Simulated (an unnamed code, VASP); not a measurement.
## One calculation of CuI, two programs

```
CELL_PARAMETERS angstrom
0.00000 3.01203 3.14817
3.01203 0.00000 3.14817
3.01203 3.01203 0.00000
ATOMIC_POSITIONS crystal
Cu 0.00000 0.00000 0.00000
I 0.25000 0.25000 0.25000
```

Change from the starting cell: uniaxial_z strain +4.5%.

Alike in both runs: task single point; functional HSE06; k mesh 6 × 6 × 6; no spin polarisation.

```csv
,VASP,unnamed code
version,VASP 6.6.1,unnamed code
potentials or method,"VASP PAW PBE potentials, release 64 (Cu, I)","plane waves, PAW"
plane-wave cutoff (eV),520,420
occupations,"gaussian, width 0.01 eV",fixed
valence electrons in the cell,18,36
```

The unnamed code gave:

| Item | Value |
| --- | --- |
| gap on the k mesh at the Fermi level (eV) | 2.55 |
| pressure (GPa) | -0.4 |
| traceless stress, the component that is largest in VASP (GPa) | -0.54 |

What did VASP give for the same quantities?

gap on the k mesh at the Fermi level (eV): 2.50; pressure (GPa): -0.6; traceless stress, the component that is largest in VASP (GPa): -0.54.

VASP's potentials hold 18 valence electrons a cell and the unnamed code's 36, so a difference there can come from the potentials and not from the codes. The unnamed code's warnings: stress exchange threshold loose, stress scf threshold loose.

Neither program's run includes spin-orbit coupling.

How long it took:

|  | VASP | unnamed code |
| --- | --- | --- |
| wall time | not given | 61 s |
| run on | 2 cores (one MPI rank each) | 4 threads |
| processor | Intel Xeon Platinum 8259CL (Skylake/Cascade Lake) | not recorded |
| launch command | `mpirun -np 2 vasp_std > vasp.out` | `dft run input.yaml --threads 4 --pin off --max-ram 3686MiB --backend cpu --events-out ev --progress --plain --runs-dir out` |

Each run was timed once on a shared host, so it is rough. A run may also have computed things that aren't shown. The unnamed code was a development build. These times show the scale of the cost.
